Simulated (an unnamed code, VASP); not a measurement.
**One calculation of CaFe2P2, two programs**

INCAR

```
PREC = Accurate
ENCUT = 600
EDIFF = 1E-6
ISMEAR = 0
SIGMA = 0.1
LREAL = False
LASPH = True
NELM = 100
ALGO = Normal
ISIF = 3
LWAVE = False
LCHARG = False
GGA = PS
IBRION = 2
NSW = 100
EDIFFG = -0.05
```

Contents of KPOINTS:

```
regular mesh
0
Gamma
  8 8 8
```

File POSCAR:

```
CaFe2P2
1.0
   -1.9275000000      1.9275000000      4.9925000000
    1.9275000000     -1.9275000000      4.9925000000
    1.9275000000      1.9275000000     -4.9925000000
Ca Fe P
1 2 2
Direct
    0.0000000000      0.0000000000      0.0000000000
    0.7500000000      0.2500000000      0.5000000000
    0.2500000000      0.7500000000      0.5000000000
    0.3643000000      0.3643000000      0.0000000000
    0.6357000000      0.6357000000      0.0000000000
```

Input for the unnamed code:

```yaml
crystal:
  lattice:
    - [-1.9275, 1.9275, 4.9925]
    - [1.9275, -1.9275, 4.9925]
    - [1.9275, 1.9275, -4.9925]
  atoms:
    - { symbol: Ca, position: [0.0, 0.0, 0.0] }
    - { symbol: Fe, position: [0.75, 0.25, 0.5] }
    - { symbol: Fe, position: [0.25, 0.75, 0.5] }
    - { symbol: P, position: [0.3643, 0.3643, 0.0] }
    - { symbol: P, position: [0.6357, 0.6357, 0.0] }
basis:
  ecutwfc: 420
kpoints:
  mp_grid: { grid: [8, 8, 8] }
hamiltonian:
  xc: pbesol
scf:
  occupations: { method: gaussian, width: 0.1 }
output:
  forces: true
  stress: true
  eigenvalues: true
relax:
  adjacent_minimum: "off"
  f_tol: 0.05
  max_steps: 80
  cell: { stress_tol: 0.5 }
```

Alike in both runs: task relaxation of cell and atoms; functional PBEsol; k mesh 8 × 8 × 8; occupations gaussian, width 0.1 eV; no spin polarisation.

|  | VASP | unnamed code |
| --- | --- | --- |
| version | VASP 6.6.1 | unnamed code |
| potentials or method | VASP PAW PBE potentials, release 64 (Ca_sv, Fe, P) | scalar-relativistic, plane waves, PAW |
| plane-wave cutoff (eV) | 600 | 420 |
| valence electrons in the cell | 36 | 52 |

The unnamed code gave:

* gap on the k mesh at the Fermi level, each at its own relaxed structure (eV): none
* relaxed volume (Å³/atom): 13.79
* relaxed length of the cell vector where the two differ most in proportion (Å): 5.503

Task: What did VASP give for the same quantities?

Result: gap on the k mesh at the Fermi level, each at its own relaxed structure (eV): none; relaxed volume (Å³/atom): 13.93; relaxed length of the cell vector where the two differ most in proportion (Å): 5.548.

VASP's potentials were made for PBE, not for PBEsol. A gap of «none» marks a metal or a gap that the smearing closes. VASP's potentials hold 36 valence electrons a cell and the unnamed code's 52, so a difference there can come from the potentials and not from the codes.

Run times:

- unnamed code: 17 s of wall time on 2 threads of an Intel Xeon Platinum 8488C (Sapphire Rapids), started by `dft run input.yaml --threads 2 --pin off --max-ram 5120MiB --backend cpu --events-out ev --progress --plain --runs-dir out`.

Each run was timed once on a shared host, so it is rough. The unnamed code's time covers its whole relaxation, of 5 steps. The unnamed code was a development build.
